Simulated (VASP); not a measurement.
Wanted: the native input for a VASP 6.6.1 run.

* Task: single point
* Functional: PBE
* Potentials or basis: VASP PAW PBE potentials, release 64 (Ac, B)
* Cutoff: 520 eV
* k mesh: 6 × 6 × 6
* Occupations: gaussian, width 0.05 eV
* Spin: no spin polarisation
* Dipole correction: no
* Further INCAR settings: ALGO = Normal; EDIFF = 1e-07; NBANDS = 14

The structure of AcB lies in POSCAR:

```
AcB
1.0
    0.0000000000      2.9376781601      2.9376781601
    2.9376781601      0.0000000000      2.9376781601
    2.9376781601      2.9376781601      0.0000000000
Ac B
1 1
Direct
    0.5000000000      0.5000000000      0.5000000000
    0.0000000000      0.0000000000      0.0000000000
```

These files were run (other wordings do the same):

INCAR

```
  ALGO = Normal
  EDIFF = 1E-7
  ENCUT = 520
  GGA = PE
  ISIF = 2
  ISMEAR = 0
  LASPH = T
  LCHARG = F
  LREAL = F
  LWAVE = F
  NBANDS = 14
  NELM = 100
  PREC = Accurate
  SIGMA = 0.05
```

KPOINTS

```
k-points
0
Gamma
  6 6 6
```

Potentials or basis: VASP PAW PBE potentials, release 64 (Ac, B).

Run with:

```console
$ cat potpaw_PBE.64/Ac/POTCAR potpaw_PBE.64/B/POTCAR > POTCAR
$ mpirun -np 1 vasp_std > vasp.out
```

It gave:

```json
{
 "Pressure": "0.0 GPa",
 "Band gap on the k mesh": "zero (bands 7 and 8 overlap by 1.95 eV)"
}
```

Caveat: spin-orbit coupling is left out, which moves the levels of the heavy elements.

Wall time 29 s on 1 thread of AMD EPYC 7R43 64-Core Processor (Zen 3), on a shared host, peak memory 0.14 GiB.
